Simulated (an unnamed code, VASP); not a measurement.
**One calculation of AlNi, two programs**

```
CELL_PARAMETERS angstrom
0.00000 2.31278 2.31278
2.31278 0.00000 2.31278
2.31278 2.31278 0.00000
ATOMIC_POSITIONS crystal
Al 0.00000 0.00000 0.00000
Ni 0.75000 0.75000 0.75000
```

Alike in both runs: task relaxation of cell and atoms; functional r2SCAN; k mesh 6 × 6 × 6; occupations gaussian, width 0.1 eV; no spin polarisation.

|  | VASP | unnamed code |
| --- | --- | --- |
| version | VASP 6.6.1 | unnamed code |
| potentials or method | VASP PAW PBE potentials, release 64 (Al, Ni), cutoff 600 eV | scalar-relativistic, plane waves, PAW |
| valence electrons in the cell | 13 | 21 |

VASP gave:

```
gap on the k mesh at the Fermi level, each at its own relaxed structure (eV) : none
relaxed volume (Å³/atom)                                                     : 18.76
relaxed cell length with the largest relative difference (Å)                 : 3.757
```

Problem. Estimate the unnamed code's values.

Solution. gap on the k mesh at the Fermi level, each at its own relaxed structure (eV): none; relaxed volume (Å³/atom): 18.72; relaxed cell length with the largest relative difference (Å): 3.755.

VASP's potentials were made for PBE, not for r2SCAN. A gap of «none» marks a metal or a gap that the smearing closes. VASP's potentials hold 13 valence electrons a cell and the unnamed code's 21, so a difference there can come from the potentials and not from the codes.

The k mesh is coarse, so the values compare programs but aren't converged. Noted on VASP's run: the volume moved by over 15 %.

Run times:

- unnamed code: 17 s of wall time on 1 thread of an Arm Neoverse V2, started by `dft run input.yaml --threads 1 --pin off --max-ram 3072MiB --backend cpu --events-out ev --progress --plain --runs-dir out`.

Each time is that of a single run on a shared host, so it is rough. The unnamed code's time covers its whole relaxation, of 6 steps. The unnamed code was a development build. These times show the scale of the cost.
